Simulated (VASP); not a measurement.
LuSb:

```xyz
2
Lattice="0.0000 3.0393 3.0393 3.0393 0.0000 3.0393 3.0393 3.0393 0.0000" Properties=species:S:1:pos:R:3 pbc="T T T"
Lu    0.0000    0.0000    0.0000
Sb    3.0393    3.0393    3.0393
```

* Program: VASP 6.6.1
* Task: relaxation of cell and atoms
* Functional: PBEsol
* Potentials or basis: VASP PAW PBE potentials, release 64 (Lu, Sb)
* Cutoff: 600 eV
* k mesh: 12 × 12 × 12
* Occupations: gaussian, width 0.1 eV
* Spin: no spin polarisation

At the start: pressure -2.2 GPa; volume 28.08 Å³/atom.

Where does the relaxation end?

Over 6 steps the energy falls by 7.4 meV/atom and the volume is 27.09 Å³/atom (-3.5 %); space group Fm-3m (No. 225, to 0.1 Å) before and after.

Step by step:
| step | energy change (eV) | largest force (eV/Å) | pressure (GPa) | volume (Å³) |
| --- | --- | --- | --- | --- |
| 1 | 0.0000 | 0.0000 | -2.21 | 56.15 |
| 2 | -0.0103 | 0.0000 | 1.44 | 53.07 |
| 3 | -0.0148 | 0.0000 | 0.12 | 54.11 |
| 4 | -0.0148 | 0.0000 | -0.07 | 54.21 |
| 5 | -0.0148 | 0.0000 | -0.08 | 54.18 |
| 6 | -0.0148 | 0.0000 | 0.00 | 54.17 |

Final structure:
```
Lu Sb
1.0
     0.00000    3.00319    3.00319
     3.00319    0.00000    3.00319
     3.00319    3.00319    0.00000
Lu Sb
1 1
Direct
  0.00000 0.00000 0.00000
  0.50000 0.50000 0.50000
```

Caveat: the PAW data sets were made with another functional, which shifts forces and pressure a little.

The PBEsol cell relaxation behind this (2 atoms in its input) took 12 min of wall time on one MPI rank of Intel Xeon Platinum 8175M (Skylake/Cascade Lake). Command: `mpirun -np 1 vasp_std > vasp.out`. The host was shared with other jobs, which can slow a run.
